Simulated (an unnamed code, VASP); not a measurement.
**YRe3 in VASP and in the unnamed code**

File INCAR:

```
PREC = Accurate
ENCUT = 520
EDIFF = 1E-7
ISMEAR = 0
SIGMA = 0.05
LREAL = False
LASPH = True
NELM = 80
ALGO = Normal
ISIF = 2
LWAVE = False
LCHARG = False
GGA = CA
NBANDS = 24
```

The input KPOINTS:

```
regular mesh
0
Gamma
  8 8 8
```

Contents of POSCAR:

```
YRe3
1.0
    4.1143635288      0.0000000000      0.0000000000
    0.0000000000      4.1143635288      0.0000000000
    0.0000000000      0.0000000000      4.1143635288
Y Re
1 3
Direct
    0.0000000000      0.0000000000      0.0000000000
    0.0000000000      0.5000000000      0.5000000000
    0.5000000000      0.5000000000      0.0000000000
    0.5000000000      0.0000000000      0.5000000000
```

Input for the unnamed code:

```yaml
crystal:
  lattice:
    - [4.1143635288, 0.0, 0.0]
    - [0.0, 4.1143635288, 0.0]
    - [0.0, 0.0, 4.1143635288]
  atoms:
    - { symbol: "Y", position: [0.0, 0.0, 0.0] }
    - { symbol: Re, position: [0.0, 0.5, 0.5] }
    - { symbol: Re, position: [0.5, 0.5, 0.0] }
    - { symbol: Re, position: [0.5, 0.0, 0.5] }
basis:
  ecutwfc: 420
  ecutrho_ratio: 4
kpoints:
  mp_grid: { grid: [8, 8, 8] }
hamiltonian:
  xc: lda
scf:
  occupations: { method: gaussian, width: 0.05 }
output:
  forces: true
  stress: true
  eigenvalues: true
  populations: true
```

Alike in both runs: task single point; functional LDA; k mesh 8 × 8 × 8; occupations gaussian, width 0.05 eV; no spin polarisation.

|  | VASP | unnamed code |
| --- | --- | --- |
| version | VASP 6.6.1 | unnamed code |
| potentials or method | VASP PAW LDA potentials, release 64 (Y_sv, Re) | scalar-relativistic, plane waves, PAW |
| plane-wave cutoff (eV) | 520 | 420 |
| valence electrons in the cell | 32 | 56 |

The unnamed code gave:

| Item | Value |
| --- | --- |
| gap on the k mesh at the Fermi level (eV) | none |
| pressure (GPa) | -11.5 |

Task: What did VASP give for the same quantities?

Result: gap on the k mesh at the Fermi level (eV): none; pressure (GPa): -11.2.

LDA's correlation is that of Perdew and Zunger in VASP and of Perdew and Wang (1992) in the unnamed code. A gap of «none» marks a metal or a gap that the smearing closes. VASP's potentials hold 32 valence electrons a cell and the unnamed code's 56, so a difference there can come from the potentials and not from the codes.

Spin-orbit coupling is off throughout.

How long it took:

- unnamed code: 2.7 s of wall time on 2 threads of an Arm Neoverse V2, started by `dft run input.yaml --threads 2 --pin off --max-ram 2662MiB --backend cpu --events-out ev --progress --plain --runs-dir out`.

Each run was timed once on a shared host, so it is rough. A time includes anything else that the run computed. The unnamed code was a development build.
